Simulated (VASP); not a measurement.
Input of a VASP 6.6.1 run:

Contents of INCAR:

```
PREC     = Accurate       # precision mode
ENCUT    = 600            # plane-wave cutoff, eV
EDIFF    = 1E-6           # SCF threshold, eV
ISMEAR   = -1             # smearing method
SIGMA    = 0.03           # smearing width, eV
LREAL    = False          # projectors in reciprocal space
LASPH    = True           # aspherical terms in the spheres
NELM     = 60             # most SCF steps
ALGO     = Normal         # electronic algorithm
ISIF     = 3              # what is computed and relaxed
LWAVE    = False          # write WAVECAR
LCHARG   = False          # write CHGCAR
GGA      = PS             # functional
IBRION   = 2              # ionic algorithm
NSW      = 100            # ionic steps
EDIFFG   = -0.01          # ionic threshold
```

Contents of KPOINTS:

```
Automatic mesh
0
Gamma
  6 6 6
```

File POSCAR:

```
AlBH6
1.0
    4.5559857600      0.0000000000      0.0000000000
    2.1756801400      4.0563052400      0.0000000000
    0.0183732800      2.4789210900      4.2591306000
Al B H
1 1 6
Direct
    0.0000000000      0.0000000000      0.0000000000
    0.5000000000      0.0000000000      0.5000000000
    0.7547898900      0.8582267600      0.2459348000
    0.2452101100      0.1417732400      0.7540652000
    0.5926646800      0.5261187000      0.7362050200
    0.4073353200      0.4738813000      0.2637949800
    0.1130170000      0.1308666100      0.2491420100
    0.8869830000      0.8691333900      0.7508579900
```

Potentials or basis: VASP PAW PBE potentials, release 64 (Al, B, H).

Launch:

```bash
$ cat potpaw_PBE.64/Al/POTCAR potpaw_PBE.64/B/POTCAR potpaw_PBE.64/H/POTCAR > POTCAR
$ mpirun -np 1 vasp_std > vasp.out
```

(1) What does it give for the relaxed volume?

(2) Predict the space group after relaxing (to 0.1 Å).

Answers

(1) 6.20 Å³/atom.

(2) R-3 (No. 148).

Caveat: the volume moved by over 15 % at a fixed basis, so the end points are rough; the PAW data sets were made with another functional, which shifts forces and pressure a little.

The PBEsol cell relaxation behind this (8 atoms in its input) needed 19 min of wall time on one MPI rank of Intel Xeon 6975P-C (Granite Rapids). The host was shared with other jobs.
